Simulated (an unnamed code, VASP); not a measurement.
# One calculation of Mg, two programs

INCAR

```
  PREC = Accurate
  ENCUT = 520
  EDIFF = 1E-6
  ISMEAR = 0
  SIGMA = 0.15
  LREAL = F
  LASPH = T
  NELM = 60
  ALGO = Fast
  ISIF = 2
  LWAVE = F
  LCHARG = F
  GGA = PE
  NBANDS = 7
```

KPOINTS

```
regular mesh
0
Gamma
  18 18 16
```

POSCAR

```
Mg
1.0
    3.0502998005      0.0000000000      0.0686317455
   -1.5251499003      2.6416371164     -0.0343158728
    0.0685088453      0.0000000000      3.0448375700
Mg
1
Direct
    0.0000000000      0.0000000000      0.0000000000
```

Input for the unnamed code:

```yaml
crystal:
  lattice:
    - [3.0502998005, 0.0, 0.0686317455]
    - [-1.5251499003, 2.6416371164, -0.0343158728]
    - [0.0685088453, 0.0, 3.04483757]
  atoms:
    - { symbol: Mg, position: [0.0, 0.0, 0.0] }
basis:
  ecutwfc: 420
kpoints:
  mp_grid: { grid: [18, 18, 16] }
hamiltonian:
  xc: pbe
scf:
  occupations: { method: gaussian, width: 0.15 }
output:
  forces: true
  stress: true
  eigenvalues: true
```

Change from the starting cell: strain +0.0450 x Voigt [0, 0, 0, 0, 1, 0], atoms carried along.

Alike in both runs: task single point; functional PBE; k mesh 18 × 18 × 16; occupations gaussian, width 0.15 eV; no spin polarisation.

|  | VASP | unnamed code |
| --- | --- | --- |
| version | VASP 6.6.1 | unnamed code |
| potentials or method | VASP PAW PBE potentials, release 64 (Mg) | scalar-relativistic, plane waves, PAW |
| plane-wave cutoff (eV) | 520 | 420 |
| valence electrons in the cell | 2 | 10 |

VASP gave:

```
gap on the k mesh at the Fermi level (eV)                     : none
pressure (GPa)                                                : 1.2
traceless stress, the component that is largest in VASP (GPa) : 0.56
```

Problem. Which values does the unnamed code return?

Solution. gap on the k mesh at the Fermi level (eV): none; pressure (GPa): 1.3; traceless stress, the component that is largest in VASP (GPa): 0.56.

A gap of «none» marks a metal or a gap that the smearing closes. With one functional, cell and mesh, what is left measures potentials, basis and numerics. VASP's potentials hold 2 valence electrons a cell and the unnamed code's 10, so a difference there can come from the potentials and not from the codes.
